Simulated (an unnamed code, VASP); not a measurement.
One calculation of BeSeO4, two programs

```
Be Se O
1.0
     4.85143   -0.00004   -0.00008
    -2.34901    4.24698   -0.00094
    -0.19389   -0.37149    8.11579
Be Se O
2 2 8
Direct
  0.62918 0.29473 0.07762
  0.37175 0.71169 0.57882
  0.70422 0.37267 0.45317
  0.29172 0.62418 0.95037
  0.74232 0.25993 0.26420
  0.31966 0.97159 0.00181
  0.52350 0.56671 0.08291
  0.91488 0.35263 0.95449
  0.03545 0.68830 0.52307
  0.42204 0.47336 0.44980
  0.63844 0.08529 0.57875
  0.40685 0.59893 0.76275
```

Change from the starting cell: the structure that the rattled cell fell into.

Alike in both runs: functional PBE; k mesh 6 × 6 × 4; occupations gaussian, width 0.02 eV; no spin polarisation.

The unnamed code relaxed the structure, and its values are those at the end. VASP's run is a single point on that final structure, the one shown.

|  | VASP | unnamed code |
| --- | --- | --- |
| version | VASP 6.6.1 | unnamed code |
| potentials or method | VASP PAW PBE potentials, release 64 (Be, Se, O) | scalar-relativistic, plane waves, PAW |
| plane-wave cutoff (eV) | 520 | 420 |
| valence electrons in the cell | 64 | 84 |

```csv
,VASP,unnamed code,unnamed code less VASP
gap on the k mesh at the Fermi level (eV),3.91,3.95,+0.042
least direct gap on the mesh (eV),4.01,4.05,+0.041
pressure (GPa),1.0,0.0,-1.02
rms of the force components (eV/Å),0.120,0.003,-0.1167
```

With one functional, cell and mesh, what is left measures potentials, basis and numerics. VASP's potentials hold 64 valence electrons a cell and the unnamed code's 84, so a difference there can come from the potentials and not from the codes.

Cost of the runs:

- unnamed code: 59 s of wall time on 4 threads of an Arm Neoverse V1, started by `dft run input.yaml --threads 4 --pin off --max-ram 8192MiB --backend cpu --events-out ev --progress --plain --runs-dir out`.

Each run was timed once on a shared host, so it is rough. The unnamed code's time covers its whole relaxation, of 3 steps. The unnamed code was a development build.
